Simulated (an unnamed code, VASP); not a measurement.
**ZnO: VASP beside the unnamed code**

File POSCAR:

```
ZnO
1.0
    3.2038254725      0.0000000000      0.0000000000
   -1.6019127362      2.7745942485      0.0000000000
    0.0000000000      0.0000000000      4.0438532634
Zn O
2 2
Direct
    0.6666666667      0.3333333333      0.4401542595
    0.3333333333      0.6666666667     -0.0598457405
    0.6666666667      0.3333333333      0.9401557405
    0.3333333333      0.6666666667      0.4401557405
```

INCAR.step1

```
PREC = Accurate
ENCUT = 520
ISMEAR = 0
SIGMA = 0.02
LREAL = F
LASPH = T
NELM = 60
NBANDS = 26
GGA = PE
ALGO = Normal
EDIFF = 1E-4
LWAVE = T
LCHARG = F
```

File INCAR.step2:

```
PREC = Accurate
ENCUT = 520
EDIFF = 1E-6
ISMEAR = 0
SIGMA = 0.02
LREAL = F
LASPH = T
NELM = 60
ALGO = Normal
ISIF = 2
LWAVE = F
LCHARG = F
METAGGA = R2SCAN
LMIXTAU = T
NBANDS = 26
ISTART = 1
```

File KPOINTS:

```
regular mesh
0
Gamma
  12 12 6
```

Input for the unnamed code:

```yaml
crystal:
  lattice:
    - [3.2038254725, 0.0, 0.0]
    - [-1.6019127362, 2.7745942485, 0.0]
    - [0.0, 0.0, 4.0438532634]
  atoms:
    - { symbol: Zn, position: [0.6666666667, 0.3333333333, 0.4401542595] }
    - { symbol: Zn, position: [0.3333333333, 0.6666666667, -0.0598457405] }
    - { symbol: O, position: [0.6666666667, 0.3333333333, 0.9401557405] }
    - { symbol: O, position: [0.3333333333, 0.6666666667, 0.4401557405] }
basis:
  ecutwfc: 500
kpoints:
  mp_grid: { grid: [12, 12, 6] }
  band_path: { path: [VBM, CBM], npoints: 2 }
hamiltonian:
  xc: r2scan
scf:
  occupations: { method: gaussian, width: 0.02 }
output:
  forces: true
  stress: true
  eigenvalues: true
checkpoint:
  read: start.run
  write: ck
  compress: false
  write_wavefunctions: false
  write_every: 100000
```

Alike in both runs: task single point; functional r2SCAN; k mesh 12 × 12 × 6; occupations gaussian, width 0.02 eV; no spin polarisation.

```csv
,VASP,unnamed code
version,VASP 6.6.1,unnamed code
potentials or method,"VASP PAW PBE potentials, release 64 (Zn, O)","scalar-relativistic, plane waves, PAW"
plane-wave cutoff (eV),520,500
valence electrons in the cell,36,36
```

VASP gave:

| Quantity | Value |
| --- | --- |
| gap on the k mesh at the Fermi level (eV) | 1.92 |
| least direct gap on the mesh (eV) | 2.10 |

Question: What did the unnamed code give for the same quantities?

Answer: gap on the k mesh at the Fermi level (eV): 1.93; least direct gap on the mesh (eV): 2.11.

VASP's potentials were made for PBE, not for r2SCAN. The unnamed code's warnings: structure snapped to symmetry.

Time and hardware:

- unnamed code: 16 s of wall time on 1 thread of an Intel Xeon Platinum 8259CL (Skylake/Cascade Lake), started by `dft run input.yaml --threads 1 --pin off --max-ram 2560MiB --backend cpu --events-out ev --progress --plain --runs-dir out`.

Each time is that of a single run on a host shared with other jobs, which can slow it. A run may also have computed things that aren't shown. The unnamed code was a development build. These times show the scale of the cost.
